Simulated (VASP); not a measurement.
Wanted: the native input for a VASP 6.6.1 run.

* Task: single point
* Functional: PBE
* Dispersion: D3(BJ)
* Potentials or basis: VASP PAW PBE potentials, release 64 (Pt, S, Se)
* Cutoff: 400 eV
* k mesh: 15 × 15 × 1
* Occupations: gaussian, width 0.1 eV
* Spin: no spin polarisation
* Dipole correction: yes
* Further INCAR settings: ALGO = Normal; EDIFF = 1e-06; NBANDS = 18; NELMDL = -8

The structure of PtSeS lies in POSCAR:

```
PtSeS
1.0
    3.6164322877      0.0000000000      0.0000000000
   -1.8082161439      3.1319222322      0.0000000000
    0.0000000000      0.0000000000     32.0000000000
Pt S Se
1 1 1
Direct
    0.0000000000      0.0000000000      0.5027685903
    0.3333333333      0.6666666667      0.5421172181
    0.3333333333      0.6666666667      0.4551141917
```

This cell differs from its parent crystal: biaxial strain +0.040, then relaxed in part.

One way to write it, as run:

INCAR

```
SYSTEM = PtSeS
ALGO = Normal
DIPOL = 0.5 0.5 0.500
EDIFF = 1E-6
ENCUT = 400
GGA = PE
GGA_COMPAT = .False.
IDIPOL = 3
ISIF = 2
ISMEAR = 0
IVDW = 12
LASPH = .True.
LCHARG = .False.
LDIPOL = .True.
LREAL = .False.
LWAVE = .False.
NBANDS = 18
NELM = 120
NELMDL = -8
PREC = Accurate
SIGMA = 0.1
```

KPOINTS

```
k-points
0
Gamma
  15 15 1
  0 0 0
```

Potentials or basis: VASP PAW PBE potentials, release 64 (Pt, S, Se).

The run is started by

```bash
$ cat potpaw_PBE.64/Pt/POTCAR potpaw_PBE.64/S/POTCAR potpaw_PBE.64/Se/POTCAR > POTCAR
$ mpirun -np 1 vasp_std > vasp.out
```

Results of the run:

```json
{
 "Largest force": "0.039 eV/Å",
 "Band gap on the k mesh": "zero (bands 11 and 12 overlap by 0.51 eV)",
 "Dispersion energy per atom": "-0.281 eV"
}
```

Caveat: the cell differs from its parent crystal (biaxial strain +0.040, then relaxed in part); spin-orbit coupling is left out, which moves the levels of the heavy elements.

Wall time 4 min on 1 thread of Intel Xeon 8481C, on a shared host, peak memory 0.41 GiB.
